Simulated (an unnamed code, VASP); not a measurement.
# Two plane-wave programs on ScIn4

File INCAR:

```
PREC = Accurate
ENCUT = 600
EDIFF = 1E-6
ISMEAR = 0
SIGMA = 0.1
LREAL = F
LASPH = T
NELM = 100
ALGO = Fast
ISIF = 3
LWAVE = F
LCHARG = F
GGA = PE
IBRION = 2
NSW = 100
EDIFFG = -0.01
```

KPOINTS

```
Automatic mesh
0
Gamma
  8 8 8
```

POSCAR

```
ScIn4
1.0
    5.6253253142      0.0000000000      0.0000000000
    0.0000000000      5.6253253142      0.0000000000
    0.0000000000      0.0000000000      5.6253253142
Sc In
1 4
Direct
    0.0000000000      0.0000000000      0.0000000000
    0.5000000000      0.0000000000      0.0000000000
    0.0000000000      0.5000000000      0.0000000000
    0.0000000000      0.0000000000      0.5000000000
    0.5000000000      0.5000000000      0.5000000000
```

Input for the unnamed code:

```yaml
crystal:
  lattice:
    - [5.6253253142, 0.0, 0.0]
    - [0.0, 5.6253253142, 0.0]
    - [0.0, 0.0, 5.6253253142]
  atoms:
    - { symbol: Sc, position: [0.0, 0.0, 0.0] }
    - { symbol: In, position: [0.5, 0.0, 0.0] }
    - { symbol: In, position: [0.0, 0.5, 0.0] }
    - { symbol: In, position: [0.0, 0.0, 0.5] }
    - { symbol: In, position: [0.5, 0.5, 0.5] }
basis:
  ecutwfc: 420
kpoints:
  mp_grid: { grid: [8, 8, 8] }
hamiltonian:
  xc: pbe
scf:
  occupations: { method: gaussian, width: 0.1 }
output:
  forces: true
  stress: true
  eigenvalues: true
  write_density: true
  write_potential: true
  elf: true
  volumetric_format: npy
relax:
  adjacent_minimum: "off"
  f_tol: 0.01
  max_steps: 80
  cell: { stress_tol: 0.05 }
```

Alike in both runs: task relaxation of cell and atoms; functional PBE; k mesh 8 × 8 × 8; occupations gaussian, width 0.1 eV; no spin polarisation.

|  | VASP | unnamed code |
| --- | --- | --- |
| version | VASP 6.6.1 | unnamed code |
| potentials or method | VASP PAW PBE potentials, release 64 (Sc_sv, In_d) | scalar-relativistic, plane waves, PAW |
| plane-wave cutoff (eV) | 600 | 420 |
| valence electrons in the cell | 63 | 63 |

|  | VASP | unnamed code | unnamed code less VASP |
| --- | --- | --- | --- |
| gap on the k mesh at the Fermi level, each at its own relaxed structure (eV) | none | none | - |
| relaxed volume (Å³/atom) | 35.95 | 36.02 | +0.075 |
| relaxed length of the cell vector where the two differ most in proportion (Å) | 5.643 | 5.647 | +0.0039 |

A gap of «none» marks a metal or a gap that the smearing closes.

Run times:

- unnamed code: 44 s of wall time on 1 thread of an Intel Xeon Platinum 8488C (Sapphire Rapids), started by `dft run input.yaml --threads 1 --pin off --max-ram 2560MiB --backend cpu --events-out ev --progress --plain --runs-dir out`.

Each time is that of a single run on a shared host, so it is rough. The unnamed code's time covers its whole relaxation, of 4 steps. The unnamed code was a development build. These times show the scale of the cost.
